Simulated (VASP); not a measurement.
Here is a VASP 6.6.1 calculation.

The input INCAR:

```
SYSTEM = WS2
  ALGO = Normal
  EDIFF = 1E-7
  ENCUT = 520
  GGA = PS
  ISIF = 2
  ISMEAR = 0
  LASPH = .True.
  LCHARG = .False.
  LREAL = .False.
  LWAVE = .False.
  NBANDS = 49
  NELM = 60
  PREC = Accurate
  SIGMA = 0.02
```

The input KPOINTS:

```
k-points
0
Gamma
  12 12 2
  0 0 0
```

The input POSCAR:

```
WS2
1.0
    3.2416969492      0.0000000000      0.0000000000
   -1.6208484746      2.8073919094      0.0000000000
    0.0000000000      0.0000000000     19.7295973081
W S
3 6
Direct
    0.6666666667      0.3333333333      0.3326571800
    0.3333333333      0.6666666667      0.6659905133
    0.0000000000      0.0000000000      0.9993238467
    0.3333333333      0.6666666667      0.2548864016
    0.6666666667      0.3333333333      0.0770897517
    0.0000000000      0.0000000000      0.5882197349
    0.3333333333      0.6666666667      0.4104230850
    0.6666666667      0.3333333333      0.9215530683
    0.0000000000      0.0000000000      0.7437564184
```

Potentials or basis: VASP PAW PBE potentials, release 64 (W_sv, S).

Launch:

```sh
$ cat potpaw_PBE.64/W_sv/POTCAR potpaw_PBE.64/S/POTCAR > POTCAR
$ mpirun -np 1 vasp_std > vasp.out
```

(1) Predict the largest force.

(2) What does it give for the pressure?

(3) What does it give for the band gap on the k mesh?

## Answers

(1) 0.020 eV/Å.

(2) -5.1 GPa.

(3) 0.85 eV.

Caveat: the stress differs along the axes, from -8 to -0 GPa; the PAW data sets were made with another functional, which shifts forces and pressure a little; spin-orbit coupling is left out, which moves the levels of the heavy elements; this functional lacks dispersion, which binds layers or chains, so the pressure and a relaxed spacing across them are unreliable.

Cost: the PBEsol single point behind this (9 atoms in its input) took 3.7 min (wall time) on one MPI rank of Intel Xeon 6975P-C (Granite Rapids). The host was shared with other jobs, which can slow a run.
